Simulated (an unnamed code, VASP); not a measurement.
## Two plane-wave programs on Ta2PtS4

INCAR

```
SYSTEM = Ta2PtS4
PREC = Accurate
ENCUT = 600
EDIFF = 1E-6
ISMEAR = 0
SIGMA = 0.1
LREAL = .FALSE.
LASPH = .TRUE.
NELM = 60
ALGO = Normal
ISIF = 3
LWAVE = .FALSE.
LCHARG = .FALSE.
GGA = PE
IBRION = 2
NSW = 90
EDIFFG = -0.04
```

The input KPOINTS:

```
Automatic mesh
0
G
  2 2 6
  0 0 0
```

POSCAR

```
Ta2PtS4
1.0
    8.1280265751      0.0000000000      0.0000000000
    0.0000000000      8.1280265751      0.0000000000
    0.0000000000      0.0000000000      3.3025454828
Ta Pt S
2 1 4
Direct
    0.5000000000      0.0000000000      0.0000000000
    0.0000000000      0.5000000000      0.0000000000
    0.5000000000      0.5000000000      0.5000000000
    0.7888008944      0.5000000000      0.5000000000
    0.2111991056      0.5000000000      0.5000000000
    0.5000000000      0.7888008944      0.5000000000
    0.5000000000      0.2111991056      0.5000000000
```

Input for the unnamed code:

```yaml
crystal:
  lattice:
    - [8.1280265751, 0.0, 0.0]
    - [0.0, 8.1280265751, 0.0]
    - [0.0, 0.0, 3.3025454828]
  atoms:
    - { symbol: Ta, position: [0.5, 0.0, 0.0] }
    - { symbol: Ta, position: [0.0, 0.5, 0.0] }
    - { symbol: Pt, position: [0.5, 0.5, 0.5] }
    - { symbol: S, position: [0.7888008944, 0.5, 0.5] }
    - { symbol: S, position: [0.2111991056, 0.5, 0.5] }
    - { symbol: S, position: [0.5, 0.7888008944, 0.5] }
    - { symbol: S, position: [0.5, 0.2111991056, 0.5] }
basis:
  ecutwfc: 420
kpoints:
  mp_grid: { grid: [2, 2, 6] }
hamiltonian:
  xc: pbe
scf:
  occupations: { method: gaussian, width: 0.1 }
  lower_state_search: "off"
output:
  forces: true
  stress: true
  eigenvalues: true
relax:
  adjacent_minimum: "off"
  f_tol: 0.04
  max_steps: 70
  cell: { stress_tol: 0.4 }
```

Alike in both runs: task relaxation of cell and atoms; functional PBE; k mesh 2 × 2 × 6; occupations gaussian, width 0.1 eV; no spin polarisation.

|  | VASP | unnamed code |
| --- | --- | --- |
| version | VASP 6.6.1 | unnamed code |
| potentials or method | VASP PAW PBE potentials, release 64 (Ta_pv, Pt, S) | scalar-relativistic, plane waves, PAW |
| plane-wave cutoff (eV) | 600 | 420 |
| valence electrons in the cell | 56 | 68 |

|  | VASP | unnamed code | unnamed code less VASP |
| --- | --- | --- | --- |
| gap on the k mesh at the Fermi level, each at its own relaxed structure (eV) | none | none | - |
| relaxed volume (Å³/atom) | 31.21 | 31.18 | -0.028 |
| relaxed length of the cell vector where the two differ most in proportion (Å) | 3.277 | 3.275 | -0.0021 |

A gap of «none» marks a metal or a gap that the smearing closes. VASP's potentials hold 56 valence electrons a cell and the unnamed code's 68, so a difference there can come from the potentials and not from the codes.

The k mesh is coarse, so the values compare programs but aren't converged. Neither program's run includes spin-orbit coupling.

Cost of the runs:

- unnamed code: 22 s of wall time on 1 thread of an AMD EPYC 7B13 (Zen 3), started by `dft run input.yaml --threads 1 --pin off --max-ram 2560MiB --backend cpu --events-out ev --progress --plain --runs-dir out`.

Each run was timed once on a host shared with other jobs, which can slow it. The unnamed code's time covers its whole relaxation, of 4 steps. The unnamed code was a development build. These times show the scale of the cost.
